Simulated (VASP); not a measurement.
# ZnO (P6_3mc) in VASP: further runs, part 2 of 2

VASP 6.6.1. The steps go on from the part before.

## Step 3: Relaxation of the atoms, LDA

The input, INCAR:

```
SYSTEM = ZnO
ALGO = Normal ; EDIFF = 1E-7
EDIFFG = -0.003 ; ENCUT = 520
GGA_COMPAT = .FALSE. ; IBRION = 2
ISIF = 2 ; ISMEAR = 0
LASPH = .TRUE. ; LCHARG = .FALSE.
LREAL = .FALSE. ; LWAVE = .FALSE.
NELM = 120 ; NELMIN = 4
NSW = 80 ; PREC = Accurate
SIGMA = 0.05
```

The input, KPOINTS:

```
k-points
0
G
  8 8 5
  0 0 0
```

The input, POSCAR:

```
ZnO
1.0
    3.2695000000      0.0000000000      0.0000000000
   -1.6347500000      2.8314700600      0.0000000000
    0.0000000000      0.0000000000      5.2070000000
Zn O
2 2
Direct
    0.3333333333      0.6666666667      0.0000000000
    0.6666666667      0.3333333333      0.5000000000
    0.3333333333      0.6666666667      0.3820000000
    0.6666666667      0.3333333333      0.8820000000
```

Potentials or basis: VASP PAW LDA potentials, release 64 (Zn, O).

The run is started by

```console
cat potpaw_LDA.64/Zn/POTCAR potpaw_LDA.64/O/POTCAR > POTCAR
mpirun -np 1 vasp_std > vasp.out
```

OUTCAR:

```text
SYSTEM = ZnO
   EDIFF = 1E-7
   EDIFFG = -0.003
   ENCUT = 520
   IBRION = 2
   ISIF = 2
   ISMEAR = 0
   LASPH = .TRUE.
   LREAL = .FALSE.
   NELM = 120
   NELMIN = 4
   NSW = 80
   PREC = Accurate

 ion  position               nearest neighbor table
   1  0.333  0.667  0.000-   4 1.99   4 1.99   4 1.99   3 1.99
   2  0.667  0.333  0.500-   3 1.99   3 1.99   3 1.99   4 1.99
   3  0.333  0.667  0.382-   2 1.99   2 1.99   2 1.99   1 1.99
   4  0.667  0.333  0.882-   1 1.99   1 1.99   1 1.99   2 1.99

  LATTYP: Found a hexagonal cell.
 ALAT       =     3.2695000000
 C/A-ratio  =     1.5925982566

  Lattice vectors:

 A1 = (   3.2695000000,   0.0000000000,   0.0000000000)
 A2 = (  -1.6347500000,   2.8314700600,   0.0000000000)
 A3 = (   0.0000000000,   0.0000000000,   5.2070000000)

Analysis of symmetry for initial positions (statically):
=====================================================================
 Subroutine PRICEL returns:
 Original cell was already a primitive cell.

 Routine SETGRP: Setting up the symmetry group for a
 hexagonal supercell.

 Subroutine GETGRP returns: Found 12 space group operations
 (whereof  6 operations were pure point group operations)
 out of a pool of 24 trial point group operations.

The static configuration has the point symmetry C_3v.
 The point group associated with its full space group is C_6v.

Analysis of symmetry for dynamics (positions and initial velocities):
=====================================================================
 Subroutine PRICEL returns:
 Original cell was already a primitive cell.

 Routine SETGRP: Setting up the symmetry group for a
 hexagonal supercell.

 Subroutine GETGRP returns: Found 12 space group operations
 (whereof  6 operations were pure point group operations)
 out of a pool of 24 trial point group operations.

[... 117 lines left out ...]
   NUPDOWN=      -1.0000    fix difference up-down
   EMIN   =  10.00;   EMAX   =-10.00  energy-range for DOS
   EFERMI =   0.00;   METHOD = LEGACY
   ISMEAR =     0;   SIGMA  =   0.05  broadening in eV -4-tet -1-fermi 0-gaus
   EFERMI_NEDOS =   21; number of points for ismear=-14 and -15
   IALGO  =     38    algorithm
   IMIX   =      4    mixing-type and parameters
     AMIX     =   0.40;   BMIX     =  1.00
     AMIX_MAG =   1.60;   BMIX_MAG =  1.00
  volume/ion in A,a.u.               =      12.05        81.32
  Fermi-wavevector in a.u.,A,eV,Ry     =   1.485304  2.806818 30.016196  2.206128
  Thomas-Fermi vector in A             =   2.598733
   LORBIT       =      0    0 simple, 1 ext, 2 COOP (PROOUT), +10 PAW based schemes
   GGA     = CA    functional components
   LHFCALC =     F    Hartree Fock is set to
   AEXX    =    0.0000 exact exchange contribution
   IVDW    =     0    specifies the selected vdW correction
   LEPSILON=     F    determine dielectric tensor
   LRPA    =     F    only Hartree local field effects (RPA)
 conjugate gradient relaxation of ions
 non-spin polarized calculation
 Gauss-broadening in eV      SIGMA  =   0.05
  energy-cutoff  :      520.00
  volume of cell :       48.20
 maximum number of plane-waves:      1315
   NGX = 13   NGY = 13   NGZ = 19

 number of electron      36.0000010 magnetization

 Free energy of the ion-electron system (eV)
  ---------------------------------------------------
  ext. energy  EPLUGINS =         0.00000000
  ---------------------------------------------------
  free energy    TOTEN  =       -21.09486170 eV

  energy without entropy =      -21.09486170  energy(sigma->0) =      -21.09486170

 E-fermi :   0.9624     XC(G=0): -11.3964

 val. band max:        0.7577938621   @ k =   0.0000   0.0000   0.0000
 cond. band min:       1.4857962387   @ k =   0.0000   0.0000   0.0000
 fundamental gap:      0.7280023766
 Fermi energy:         0.9623981225

 k-point     1 :       0.0000    0.0000    0.0000
  band No.  band energies     occupation
      1     -16.9358      2.00000
      2     -16.1720      2.00000
      3      -4.9546      2.00000
      4      -4.9546      2.00000
      5      -4.8762      2.00000
      6      -4.8060      2.00000
[... 589 lines left out ...]
     21       9.1477      0.00000
     22       9.2716      0.00000

 [... further k-points ...]
[... 5 lines left out ...]
  --------------------------------------------------------------------------------------
  -------------------------------------------------------------------------------------
  Total       -2.5013575     -2.5013575     -1.9468226      0.0000000      0.0000000      0.0000000
  in kB      -83.1391253    -83.1391255    -64.7077149      0.0000000      0.0000000      0.0000000
  external PRESSURE =     -76.9953219 kB  Pullay stress =       0.0000000 kB

 VOLUME and BASIS-vectors are now :
 -----------------------------------------------------------------------------
  energy-cutoff  :      520.00
  volume of cell :       48.20
      direct lattice vectors                 reciprocal lattice vectors
     3.269500000  0.000000000  0.000000000     0.305857165  0.176586716  0.000000000
    -1.634750000  2.831470060  0.000000000     0.000000000  0.353173432  0.000000000
     0.000000000  0.000000000  5.207000000     0.000000000  0.000000000  0.192049165

 POSITION                                       TOTAL-FORCE (eV/Angst)
 -----------------------------------------------------------------------------------
     -0.00000      1.88765      0.00000        -0.000000      0.000000     -0.001774
      1.63475      0.94382      2.60350         0.000000     -0.000000     -0.001774
     -0.00000      1.88765      1.98907         0.000000      0.000000      0.001774
      1.63475      0.94382      4.59257        -0.000000      0.000000      0.001774
 -----------------------------------------------------------------------------------
    total drift:                               -0.000001     -0.000001     -0.000260

  FREE ENERGIE OF THE ION-ELECTRON SYSTEM (eV)
  ---------------------------------------------------
  free  energy   TOTEN  =       -21.0948617009 eV

  energy  without entropy=      -21.0948617009  energy(sigma->0) =      -21.09486170

 reached required accuracy - stopping structural energy minimisation
```

OSZICAR:

```text
N       E                     dE             d eps       ncg     rms          rms(c)
DAV:   1     0.284113565104E+03    0.28411E+03   -0.19001E+04  1328   0.240E+03
DAV:   2     0.651334252065E+01   -0.27760E+03   -0.26648E+03  1434   0.442E+02
DAV:   3    -0.235744917811E+02   -0.30088E+02   -0.29863E+02  1566   0.155E+02
DAV:   4    -0.241418829137E+02   -0.56739E+00   -0.56698E+00  1428   0.229E+01
DAV:   5    -0.241462865531E+02   -0.44036E-02   -0.44035E-02  1566   0.194E+00    0.142E+01
DAV:   6    -0.210484674461E+02    0.30978E+01   -0.11326E+01  2368   0.732E+01    0.897E+00
DAV:   7    -0.211570886958E+02   -0.10862E+00   -0.23803E+00  1464   0.190E+01    0.529E+00
DAV:   8    -0.211565978847E+02    0.49081E-03   -0.88985E-01  1758   0.871E+00    0.182E+00
DAV:   9    -0.210922135670E+02    0.64384E-01   -0.18467E-01  2046   0.813E+00    0.373E-01
DAV:  10    -0.210949342611E+02   -0.27207E-02   -0.51483E-02  1344   0.170E+00    0.971E-02
DAV:  11    -0.210948636010E+02    0.70660E-04   -0.92240E-04  1554   0.276E-01    0.282E-02
DAV:  12    -0.210948614163E+02    0.21847E-05   -0.55990E-05  1498   0.169E-01    0.731E-03
DAV:  13    -0.210948646068E+02   -0.31905E-05   -0.13660E-05  2034   0.821E-02    0.137E-02
DAV:  14    -0.210948617849E+02    0.28219E-05   -0.55481E-06  1746   0.242E-02    0.420E-03
DAV:  15    -0.210948617009E+02    0.84046E-07   -0.96489E-07  1356   0.880E-03
   1 F= -.21094862E+02 E0= -.21094862E+02  d E =-.210949E+02
```

CONTCAR:

```text
ZnO
   1.00000000000000
     3.2694999999999999    0.0000000000000000    0.0000000000000000
    -1.6347499999999999    2.8314700600000000    0.0000000000000000
     0.0000000000000000    0.0000000000000000    5.2069999999999999
  Zn              O
     2     2
Direct
     0.3333333332999970    0.6666666667000030    0.0000000000000000
     0.6666666667000030    0.3333333332999970    0.5000000000000000
     0.3333333332999970    0.6666666667000030    0.3819999999999979
     0.6666666667000030    0.3333333332999970    0.8819999999999979

  0.00000000E+00  0.00000000E+00  0.00000000E+00
  0.00000000E+00  0.00000000E+00  0.00000000E+00
  0.00000000E+00  0.00000000E+00  0.00000000E+00
  0.00000000E+00  0.00000000E+00  0.00000000E+00
```

Run time: 48 s. Hardware: 1 thread of Intel Xeon 8481C, shared host; peak memory 0.16 GiB.

What came out:

* Free energy: -21.0949 eV
* Pressure after relaxing: -7.7 GPa
* Band gap on the k mesh: 0.73 eV

Stress tensor (GPa, compression positive):
```
-8.31  0.00  0.00
 0.00 -8.31  0.00
 0.00  0.00 -6.47
```

Final structure:
```xyz
4
Lattice="3.2695 0.0000 0.0000 -1.6347 2.8315 0.0000 0.0000 0.0000 5.2070" Properties=species:S:1:pos:R:3 pbc="T T T"
Zn    0.0000    1.8876    0.0000
Zn    1.6347    0.9438    2.6035
O     0.0000    1.8876    1.9891
O     1.6347    0.9438    4.5926
```

Levels at points of the mesh, in eV from the valence-band top:
| k point | band 16 | band 17 | band 18 | band 19 | band 20 | band 21 |
| --- | --- | --- | --- | --- | --- | --- |
| (0.00, 0.00, 0.00) | -0.07 | 0.00 | 0.00 | 0.73 | 5.01 | 8.13 |
| (0.50, 0.00, 0.00) | -2.27 | -1.26 | -0.84 | 5.62 | 6.68 | 7.50 |

Caveat: semilocal functionals underestimate gaps, and a narrow one can read as zero.
